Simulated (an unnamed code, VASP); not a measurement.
## One calculation of ZrC, two programs

POSCAR

```
ZrC
1.0
    0.0000000000      2.3556448161      2.3556448161
    2.3556448161      0.0000000000      2.3556448161
    2.3556448161      2.3556448161      0.0000000000
Zr C
1 1
Direct
    0.0000000000      0.0000000000      0.0000000000
    0.5000000000      0.5000000000      0.5000000000
```

The input INCAR.step1:

```
SYSTEM = ZrC
PREC = Accurate
ENCUT = 660
ISMEAR = 0
SIGMA = 0.1
LREAL = .FALSE.
LASPH = .TRUE.
NELM = 120
GGA = PE
ALGO = Normal
EDIFF = 1E-5
LWAVE = .TRUE.
LCHARG = .FALSE.
GGA_COMPAT = .FALSE.
IBRION = 2
ISIF = 3
EDIFFG = -0.005
NELMIN = 4
NSW = 100
```

The input INCAR.step2:

```
SYSTEM = ZrC
PREC = Accurate
ENCUT = 660
EDIFF = 1E-7
ISMEAR = 0
SIGMA = 0.1
LREAL = .FALSE.
LASPH = .TRUE.
NELM = 120
ALGO = Normal
ISIF = 3
LWAVE = .FALSE.
LCHARG = .FALSE.
METAGGA = R2SCAN
LMIXTAU = .TRUE.
IBRION = 2
NSW = 100
EDIFFG = -0.01
ISTART = 1
GGA_COMPAT = .FALSE.
NELMIN = 4
```

Contents of KPOINTS:

```
Automatic mesh
0
G
  20 20 20
  0 0 0
```

Input for the unnamed code:

```yaml
crystal:
  lattice:
    - [0.0, 2.3556448161, 2.3556448161]
    - [2.3556448161, 0.0, 2.3556448161]
    - [2.3556448161, 2.3556448161, 0.0]
  atoms:
    - { symbol: Zr, position: [0.0, 0.0, 0.0] }
    - { symbol: C, position: [0.5, 0.5, 0.5] }
basis:
  ecutwfc: 500
kpoints:
  mp_grid: { grid: [20, 20, 20] }
hamiltonian:
  xc: r2scan
scf:
  occupations: { method: gaussian, width: 0.1 }
output:
  forces: true
  stress: true
  eigenvalues: true
relax:
  adjacent_minimum: "off"
  f_tol: 0.01
  max_steps: 80
  cell: { stress_tol: 0.05 }
```

Alike in both runs: task relaxation of cell and atoms; functional r2SCAN; k mesh 20 × 20 × 20; occupations gaussian, width 0.1 eV; no spin polarisation.

|  | VASP | unnamed code |
| --- | --- | --- |
| version | VASP 6.6.1 | unnamed code |
| potentials or method | VASP PAW PBE potentials, release 64 (Zr_sv, C) | scalar-relativistic, plane waves, PAW |
| plane-wave cutoff (eV) | 660 | 500 |
| valence electrons in the cell | 16 | 16 |

|  | VASP | unnamed code | unnamed code less VASP |
| --- | --- | --- | --- |
| gap on the k mesh at the Fermi level, each at its own relaxed structure (eV) | none | none | - |
| relaxed volume (Å³/atom) | 13.08 | 13.07 | -0.007 |
| relaxed length of the cell vector where the two differ most in proportion (Å) | 3.332 | 3.331 | -0.0006 |

VASP's potentials were made for PBE, not for r2SCAN. A gap of «none» marks a metal or a gap that the smearing closes.

Time and hardware:

|  | unnamed code | VASP |
| --- | --- | --- |
| wall time | 10 s | not given |
| run on | 1 thread | 1 core |
| processor | Intel Xeon 6975P-C (Granite Rapids) | virtual AMD Turin |
| launch command | `dft run input.yaml --threads 1 --pin off --max-ram 2560MiB --backend cpu --events-out ev --progress --plain --runs-dir out` | `mpirun -np 1 vasp_std > vasp.out` |

Each time is that of a single run on a shared host, so it is rough. The unnamed code's time covers its whole relaxation, of 2 steps. The unnamed code was a development build. These times show the scale of the cost.
